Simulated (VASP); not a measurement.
# LaHfO (P-6m2) in VASP: single point with PBE

Aim: the single point of LaHfO with PBE.

Program: VASP 6.6.1. These are calculated values, not measurements. Logs are shortened: lines on timing, memory, paths and dates and some standing lists are left out, and cuts for length are marked.

## 1. The cell of the first run

The structure is hexagonal, space group P-6m2 (No. 187). The conventional cell has a = 3.561 Å, b = 3.561 Å, c = 6.390 Å, α = 90.00°, β = 90.00°, γ = 120.00°. Within 4.7 Å of La (site symmetry -6m2) lie 6 La at 3.56 Å and 6 Hf at 3.80 Å and 6 O at 3.80 Å. Hf (site symmetry -6m2) has 3 O at 2.06 Å within 2.7 Å. Within 2.7 Å of O (site symmetry -6m2) lie 3 Hf at 2.06 Å.

The cell was generated, and may not be a known phase.

## 2. Single point, PBE

File INCAR:

```
SYSTEM = LaHfO
PREC = Accurate ; ENCUT = 600
EDIFF = 1E-6 ; ISMEAR = 0
SIGMA = 0.2 ; LREAL = .False.
LASPH = .True. ; NELM = 200
ALGO = Normal ; ISIF = 2
LWAVE = .False. ; LCHARG = .False.
GGA = PE ; NBANDS = 20
GGA_COMPAT = .False. ; LMAXMIX = 6
```

File KPOINTS:

```
Automatic mesh
0
Gamma
  5 5 5
  0 0 0
```

File POSCAR:

```
LaHfO
1.0
    3.5613353559      0.0000000000      0.0000000000
   -1.7806676779      3.0842068896      0.0000000000
    0.0000000000      0.0000000000      6.3898367897
La Hf O
1 1 1
Direct
    0.0000000000      0.0000000000      0.0000000000
    0.6666666667      0.3333333333      0.5000000000
    0.3333333333      0.6666666667      0.5000000000
```

Potentials or basis: VASP PAW PBE potentials, release 64 (La, Hf_pv, O).

Launch:

```sh
cat potpaw_PBE.64/La/POTCAR potpaw_PBE.64/Hf_pv/POTCAR potpaw_PBE.64/O/POTCAR > POTCAR
mpirun -np 1 vasp_std > vasp.out
```

OUTCAR:

```text
SYSTEM = LaHfO
   PREC = Accurate
   ENCUT = 600
   EDIFF = 1E-6
   ISMEAR = 0
   LREAL = .False.
   LASPH = .True.
   NELM = 200
   ISIF = 2
   GGA = PE

 ion  position               nearest neighbor table
   1  0.000  0.000  0.000-
   2  0.667  0.333  0.500-   3 2.06   3 2.06   3 2.06
   3  0.333  0.667  0.500-   2 2.06   2 2.06   2 2.06

  LATTYP: Found a hexagonal cell.
 ALAT       =     3.5613353559
 C/A-ratio  =     1.7942249609

  Lattice vectors:

 A1 = (   3.5613353559,   0.0000000000,   0.0000000000)
 A2 = (  -1.7806676779,   3.0842068896,   0.0000000000)
 A3 = (   0.0000000000,   0.0000000000,   6.3898367897)

Analysis of symmetry for initial positions (statically):
=====================================================================
 Subroutine PRICEL returns:
 Original cell was already a primitive cell.

 Routine SETGRP: Setting up the symmetry group for a
 hexagonal supercell.

 Subroutine GETGRP returns: Found 12 space group operations
 (whereof 12 operations were pure point group operations)
 out of a pool of 24 trial point group operations.

The static configuration has the point symmetry D_3h.

Analysis of symmetry for dynamics (positions and initial velocities):
=====================================================================
 Subroutine PRICEL returns:
 Original cell was already a primitive cell.

 Routine SETGRP: Setting up the symmetry group for a
 hexagonal supercell.

 Subroutine GETGRP returns: Found 12 space group operations
 (whereof 12 operations were pure point group operations)
 out of a pool of 24 trial point group operations.

The dynamic configuration has the point symmetry D_3h.

 Subroutine INISYM returns: Found 12 space group operations
 (whereof 12 operations are pure point group operations),
 and found     1 'primitive' translations

----------------------------------------------------------------------------------------

                                     Primitive cell

  volume of cell :      70.1853

  direct lattice vectors                    reciprocal lattice vectors
     3.561335356  0.000000000  0.000000000     0.280793551  0.162116232  0.000000000
    -1.780667678  3.084206890  0.000000000     0.000000000  0.324232464  0.000000000
     0.000000000  0.000000000  6.389836790     0.000000000  0.000000000  0.156498520

  length of vectors
     3.561335356  3.561335356  6.389836790     0.324232464  0.324232464  0.156498520

  position of ions in fractional coordinates (direct lattice)
     0.000000000  0.000000000  0.000000000
     0.666666667  0.333333333  0.500000000
     0.333333333  0.666666667  0.500000000

  ion indices of the primitive-cell ions
   primitive index   ion index
                 1           1
                 2           2
                 3           3

----------------------------------------------------------------------------------------

 KPOINTS: Automatic mesh

Automatic generation of k-mesh.
 Grid dimensions read from file:
 generate k-points for:    5    5    5

 Generating k-lattice:

  Cartesian coordinates                     Fractional coordinates (reciprocal lattice)
     0.056158710  0.032423246  0.000000000     0.200000000 -0.000000000  0.000000000
     0.000000000  0.064846493  0.000000000     0.000000000  0.200000000  0.000000000
     0.000000000  0.000000000  0.031299704     0.000000000  0.000000000  0.200000000

  Length of vectors
     0.064846493  0.064846493  0.031299704

  Shift w.r.t. Gamma in fractional coordinates (k-lattice)
     0.000000000  0.000000000  0.000000000

 Subroutine IBZKPT returns following result:
 ===========================================

 Found     15 irreducible k-points:

 Following reciprocal coordinates:
            Coordinates               Weight
  0.000000  0.000000  0.000000      1.000000
  0.200000 -0.000000  0.000000      6.000000
  0.400000  0.000000  0.000000      6.000000
  0.200000  0.200000  0.000000      6.000000
  0.400000  0.200000  0.000000      6.000000
  0.000000  0.000000  0.200000      2.000000
  0.200000 -0.000000  0.200000     12.000000
  0.400000  0.000000  0.200000     12.000000
  0.200000  0.200000  0.200000     12.000000
  0.400000  0.200000  0.200000     12.000000
  0.000000  0.000000  0.400000      2.000000
  0.200000 -0.000000  0.400000     12.000000
  0.400000  0.000000  0.400000     12.000000
  0.200000  0.200000  0.400000     12.000000
  0.400000  0.200000  0.400000     12.000000
   k-points           NKPTS =     15   k-points in BZ     NKDIM =     15   number of bands    NBANDS=     20
   number of dos      NEDOS =    301   number of ions     NIONS =      3
   total plane-waves  NPLWV =  42336
   dimension x,y,z NGX =    28 NGY =   28 NGZ =   54
   dimension x,y,z NGXF=    56 NGYF=   56 NGZF=  108
   ions per type =               1   1   1
   NGX,Y,Z   is equivalent  to a cutoff of  13.07, 13.07, 14.05 a.u.
   NGXF,Y,Z  is equivalent  to a cutoff of  26.14, 26.14, 28.10 a.u.
 SYSTEM =  LaHfO
   PREC   = accura    normal or accurate (medium, high low for compatibility)
   ISTART =      0    job   : 0-new  1-cont  2-samecut
   ICHARG =      2    charge: 1-file 2-atom 10-const
   ISPIN  =      1    spin polarized calculation?
   LNONCOLLINEAR =      F non collinear calculations
   LSORBIT =      F    spin-orbit coupling
   LASPH  =      T    aspherical Exc in radial PAW
   ENCUT  =  600.0 eV  44.10 Ry    6.64 a.u.   7.11  7.11 12.76*2*pi/ulx,y,z
   NELM   =    200;   NELMIN=  2; NELMDL= -5     # of ELM steps
   EDIFF  = 0.1E-05   stopping-criterion for ELM
   LREAL  =      F    real-space projection
   EDIFFG = 0.1E-04   stopping-criterion for IOM
   NSW    =      0    number of steps for IOM
   IBRION =     -1    ionic relax: 0-MD 1-quasi-New 2-CG
   NFREE  =      0    steps in history (QN), initial steepest desc. (CG)
   ISIF   =      2    stress and relaxation
   ISYM   =      2    0-nonsym 1-usesym 2-fastsym
   POTIM  = 0.5000    time-step for ionic-motion
   TEBEG  =    0.0;   TEEND  =   0.0 temperature during run
   PSTRESS=    0.0 pullay stress
   NELECT =      27.0000    total number of electrons
   NUPDOWN=      -1.0000    fix difference up-down
   EMIN   =  10.00;   EMAX   =-10.00  energy-range for DOS
   EFERMI =   0.00;   METHOD = LEGACY
   ISMEAR =     0;   SIGMA  =   0.20  broadening in eV -4-tet -1-fermi 0-gaus
   EFERMI_NEDOS =   21; number of points for ismear=-14 and -15
   IALGO  =     38    algorithm
   IMIX   =      4    mixing-type and parameters
     AMIX     =   0.40;   BMIX     =  1.00
     AMIX_MAG =   1.60;   BMIX_MAG =  1.00
  volume/ion in A,a.u.               =      23.40       157.88
  Fermi-wavevector in a.u.,A,eV,Ry     =   1.190641  2.249985 19.287961  1.417625
  Thomas-Fermi vector in A             =   2.326721
   LORBIT       =      0    0 simple, 1 ext, 2 COOP (PROOUT), +10 PAW based schemes
   GGA     = PE    functional components
   LHFCALC =     F    Hartree Fock is set to
   AEXX    =    0.0000 exact exchange contribution
   IVDW    =     0    specifies the selected vdW correction
   LEPSILON=     F    determine dielectric tensor
   LRPA    =     F    only Hartree local field effects (RPA)
 non-spin polarized calculation
 Gauss-broadening in eV      SIGMA  =   0.20
  energy-cutoff  :      600.00
  volume of cell :       70.19
 maximum number of plane-waves:      2359
   NGX = 15   NGY = 15   NGZ = 25

 number of electron      27.0000000 magnetization

 Free energy of the ion-electron system (eV)
  ---------------------------------------------------
  ext. energy  EPLUGINS =         0.00000000
  ---------------------------------------------------
  free energy    TOTEN  =       -23.77782966 eV

  energy without entropy =      -23.69182657  energy(sigma->0) =      -23.73482811

 E-fermi :   6.5644     XC(G=0): -10.0705

 val. band max:        6.5556776269   @ k =   0.2000   0.2000   0.2000
 cond. band min:       6.5825274132   @ k =   0.2000   0.2000   0.0000
 fundamental gap:      0.0268497864
 Fermi energy:         6.5643750019

 k-point     1 :       0.0000    0.0000    0.0000
  band No.  band energies     occupation
      1     -26.2894      2.00000
      2     -25.1654      2.00000
      3     -25.1654      2.00000
      4     -25.1335      2.00000
      5     -14.2409      2.00000
      6     -10.0971      2.00000
[... 12 lines left out ...]
     19       8.4123      0.00000
     20       8.4237      0.00000

 k-point     2 :       0.2000   -0.0000    0.0000
  band No.  band energies     occupation
      1     -26.2127      2.00000
      2     -25.3184      2.00000
      3     -25.1915      2.00000
      4     -25.1228      2.00000
      5     -13.9329      2.00000
      6     -10.0021      2.00000
[... 12 lines left out ...]
     19       8.5745      0.00000
     20       8.5774      0.00000

 k-point     3 :       0.4000    0.0000    0.0000
  band No.  band energies     occupation
      1     -26.0848      2.00000
      2     -25.5511      2.00000
      3     -25.2333      2.00000
      4     -25.1054      2.00000
      5     -13.4632      2.00000
      6     -10.6204      2.00000
[... 12 lines left out ...]
     19       8.3926      0.00000
     20       8.4065      0.00000

 k-point     4 :       0.2000    0.2000    0.0000
  band No.  band energies     occupation
      1     -26.1095      2.00000
      2     -25.4813      2.00000
      3     -25.2541      2.00000
      4     -25.1087      2.00000
      5     -13.5427      2.00000
      6     -10.3274      2.00000
[... 12 lines left out ...]
     19       8.4866      0.00000
     20       8.6300      0.00000

 k-point     5 :       0.4000    0.2000    0.0000
  band No.  band energies     occupation
      1     -26.0441      2.00000
      2     -25.5666      2.00000
      3     -25.3046      2.00000
      4     -25.1000      2.00000
      5     -13.3069      2.00000
      6     -10.5830      2.00000
[... 12 lines left out ...]
     19       8.3544      0.00000
     20       8.6203      0.00000

 k-point     6 :       0.0000    0.0000    0.2000
  band No.  band energies     occupation
      1     -26.2907      2.00000
      2     -25.1654      2.00000
      3     -25.1654      2.00000
      4     -25.1316      2.00000
      5     -14.2436      2.00000
      6     -10.0959      2.00000
[... 12 lines left out ...]
     19       8.4907      0.00000
     20       8.4908      0.00000

 k-point     7 :       0.2000   -0.0000    0.2000
  band No.  band energies     occupation
      1     -26.2135      2.00000
      2     -25.3185      2.00000
      3     -25.1915      2.00000
      4     -25.1214      2.00000
      5     -13.9345      2.00000
      6     -10.0015      2.00000
[... 12 lines left out ...]
     19       8.4398      0.00000
     20       8.5731      0.00000

 k-point     8 :       0.4000    0.0000    0.2000
  band No.  band energies     occupation
      1     -26.0845      2.00000
      2     -25.5517      2.00000
      3     -25.2333      2.00000
      4     -25.1050      2.00000
      5     -13.4629      2.00000
      6     -10.6206      2.00000
[... 12 lines left out ...]
     19       8.4072      0.00000
     20       8.4094      0.00000

 k-point     9 :       0.2000    0.2000    0.2000
  band No.  band energies     occupation
      1     -26.1096      2.00000
      2     -25.4817      2.00000
      3     -25.2542      2.00000
      4     -25.1081      2.00000
      5     -13.5429      2.00000
      6     -10.3276      2.00000
[... 12 lines left out ...]
     19       8.4976      0.00000
     20       8.5632      0.00000

 k-point    10 :       0.4000    0.2000    0.2000
  band No.  band energies     occupation
      1     -26.0436      2.00000
      2     -25.5669      2.00000
      3     -25.3049      2.00000
      4     -25.0999      2.00000
      5     -13.3064      2.00000
      6     -10.5832      2.00000
[... 12 lines left out ...]
     19       8.3453      0.00000
     20       8.5713      0.00000

 k-point    11 :       0.0000    0.0000    0.4000
  band No.  band energies     occupation
      1     -26.2929      2.00000
      2     -25.1654      2.00000
      3     -25.1654      2.00000
      4     -25.1285      2.00000
      5     -14.2481      2.00000
      6     -10.0939      2.00000
[... 12 lines left out ...]
     19       8.5304      0.00000
     20       8.5321      0.00000

 k-point    12 :       0.2000   -0.0000    0.4000
  band No.  band energies     occupation
      1     -26.2149      2.00000
      2     -25.3189      2.00000
      3     -25.1915      2.00000
      4     -25.1192      2.00000
      5     -13.9371      2.00000
      6     -10.0005      2.00000
[... 12 lines left out ...]
     19       8.4749      0.00000
     20       8.5035      0.00000

 k-point    13 :       0.4000    0.0000    0.4000
  band No.  band energies     occupation
      1     -26.0841      2.00000
      2     -25.5528      2.00000
      3     -25.2333      2.00000
      4     -25.1044      2.00000
      5     -13.4625      2.00000
      6     -10.6209      2.00000
[... 12 lines left out ...]
     19       8.4092      0.00000
     20       8.5692      0.00000

 k-point    14 :       0.2000    0.2000    0.4000
  band No.  band energies     occupation
      1     -26.1097      2.00000
      2     -25.4823      2.00000
      3     -25.2544      2.00000
      4     -25.1071      2.00000
      5     -13.5433      2.00000
      6     -10.3278      2.00000
[... 12 lines left out ...]
     19       8.4804      0.00000
     20       8.5638      0.00000

 k-point    15 :       0.4000    0.2000    0.4000
  band No.  band energies     occupation
      1     -26.0428      2.00000
      2     -25.5675      2.00000
      3     -25.3054      2.00000
      4     -25.0999      2.00000
      5     -13.3056      2.00000
      6     -10.5835      2.00000
[... 12 lines left out ...]
     19       8.3585      0.00000
     20       8.6472      0.00000

------------------------ aborting loop because EDIFF is reached ----------------------------------------

  FORCE on cell =-STRESS in cart. coord.  units (eV):
  Direction    XX          YY          ZZ          XY          YZ          ZX
  --------------------------------------------------------------------------------------
  -------------------------------------------------------------------------------------
  Total       -0.3682671     -0.3682671      0.0548414     -0.0000000      0.0000000      0.0000000
  in kB       -8.4067354     -8.4067354      1.2519107     -0.0000000      0.0000000      0.0000000
  external PRESSURE =      -5.1871867 kB  Pullay stress =       0.0000000 kB

 VOLUME and BASIS-vectors are now :
 -----------------------------------------------------------------------------
  energy-cutoff  :      600.00
  volume of cell :       70.19
      direct lattice vectors                 reciprocal lattice vectors
     3.561335356  0.000000000  0.000000000     0.280793551  0.162116232  0.000000000
    -1.780667678  3.084206890  0.000000000     0.000000000  0.324232464  0.000000000
     0.000000000  0.000000000  6.389836790     0.000000000  0.000000000  0.156498520

 POSITION                                       TOTAL-FORCE (eV/Angst)
 -----------------------------------------------------------------------------------
      0.00000      0.00000      0.00000         0.000000      0.000000      0.000000
      1.78067      1.02807      3.19492        -0.000000     -0.000000      0.000000
     -0.00000      2.05614      3.19492         0.000000      0.000000      0.000000
 -----------------------------------------------------------------------------------
    total drift:                                0.000000     -0.000000     -0.000000

  FREE ENERGIE OF THE ION-ELECTRON SYSTEM (eV)
  ---------------------------------------------------
  free  energy   TOTEN  =       -23.7778296622 eV

  energy  without entropy=      -23.6918265677  energy(sigma->0) =      -23.73482811
```

Wall time 27 s (1 thread of Intel Xeon (Emerald Rapids), shared host); peak memory 0.22 GiB.

What came out:

| Item | Value |
| --- | --- |
| Free energy | -23.7778 eV |
| Pressure | -0.5 GPa |
| Band gap on the k mesh | zero (an odd number of electrons rules out a gap without spin polarisation) |

Stress tensor (GPa, compression positive):
```
-0.84  0.00  0.00
 0.00 -0.84  0.00
 0.00  0.00  0.13
```

Caveat: the k points lie up to 0.41 Å⁻¹ apart, too coarse for converged energies and pressures of a metal; spin-orbit coupling is left out, which moves the levels of the heavy elements.

The gap in the log of VASP goes by the Fermi energy; the results here count the filled bands.